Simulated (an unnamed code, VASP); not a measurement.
## Two plane-wave programs on TiAl2

Contents of INCAR:

```
SYSTEM = TiAl2
ALGO = Fast ; EDIFF = 1E-6
ENCUT = 520 ; ISIF = 2
ISMEAR = 0 ; LASPH = .True.
LCHARG = .True. ; LELF = .True.
LREAL = .False. ; LVHAR = .True.
LWAVE = .False. ; NBANDS = 27
NELM = 80 ; PREC = Accurate
SIGMA = 0.15
```

The input KPOINTS:

```
k-points
0
Gamma
  12 12 12
  0 0 0
```

Contents of POSCAR:

```
TiAl2
1.0
    1.9747148154     -6.1060303540      0.0000000000
    1.9747148154      6.1060303540      0.0000000000
    0.0000000000      0.0000000000      3.9124478829
Ti Al
2 4
Direct
    0.6560576955      0.3439423045      0.0000000000
    0.3439423045      0.6560576955      0.0000000000
    0.0000000000      0.0000000000      0.0000000000
    0.8269820961      0.1730179039      0.5000000000
    0.1730179039      0.8269820961      0.5000000000
    0.5000000000      0.5000000000      0.5000000000
```

Input for the unnamed code:

```yaml
crystal:
  lattice:
    - [1.9747148154, -6.106030354, 0.0]
    - [1.9747148154, 6.106030354, 0.0]
    - [0.0, 0.0, 3.9124478829]
  atoms:
    - { symbol: Ti, position: [0.6560576955, 0.3439423045, 0.0] }
    - { symbol: Ti, position: [0.3439423045, 0.6560576955, 0.0] }
    - { symbol: Al, position: [0.0, 0.0, 0.0] }
    - { symbol: Al, position: [0.8269820961, 0.1730179039, 0.5] }
    - { symbol: Al, position: [0.1730179039, 0.8269820961, 0.5] }
    - { symbol: Al, position: [0.5, 0.5, 0.5] }
basis:
  ecutwfc: 520.0
kpoints:
  mp_grid: { grid: [12, 12, 12] }
hamiltonian:
  xc: lda
  pseudopotentials: { kind: paw, paw: { folder: soft_1 } }
scf:
  occupations: { method: gaussian, width: 0.15 }
output:
  forces: true
  stress: true
  eigenvalues: true
```

Change from the starting cell: volume 15.725 Å^3 an atom, stretch along c over the lengths across it, relative to the relaxed cell 0.9736.

Alike in both runs: task single point; functional LDA; k mesh 12 × 12 × 12; occupations gaussian, width 0.15 eV; no spin polarisation.

|  | VASP | unnamed code |
| --- | --- | --- |
| version | VASP 6.6.1 | unnamed code |
| potentials or method | VASP PAW LDA potentials, release 64 (Ti_sv, Al), cutoff 520 eV | scalar-relativistic, plane waves, PAW |
| valence electrons in the cell | 36 | 36 |

The unnamed code gave:

| Property | Result |
| --- | --- |
| gap on the k mesh at the Fermi level (eV) | none |
| pressure (GPa) | -4.4 |
| traceless stress, the component that is largest in VASP (GPa) | 2.28 |
| rms of the force components (eV/Å) | 0.039 |

Question: Estimate VASP's values.

Answer: gap on the k mesh at the Fermi level (eV): none; pressure (GPa): -4.3; traceless stress, the component that is largest in VASP (GPa): 2.27; rms of the force components (eV/Å): 0.038.

LDA's correlation is that of Perdew and Zunger in VASP and of Perdew and Wang (1992) in the unnamed code. Atom by atom the forces differ by 0.002 eV/Å (rms over components). A gap of «none» marks a metal or a gap that the smearing closes.

How long it took:

- unnamed code: 14 s of wall time on 4 threads of an Arm Neoverse V1, started by `dft run input.yaml --threads 4 --pin off --max-ram 8192MiB --backend cpu --events-out ev --progress --plain --runs-dir out`.

Each run was timed once on a host shared with other jobs, which can slow it. A time includes anything else that the run computed. The unnamed code was a development build. These times show the scale of the cost.
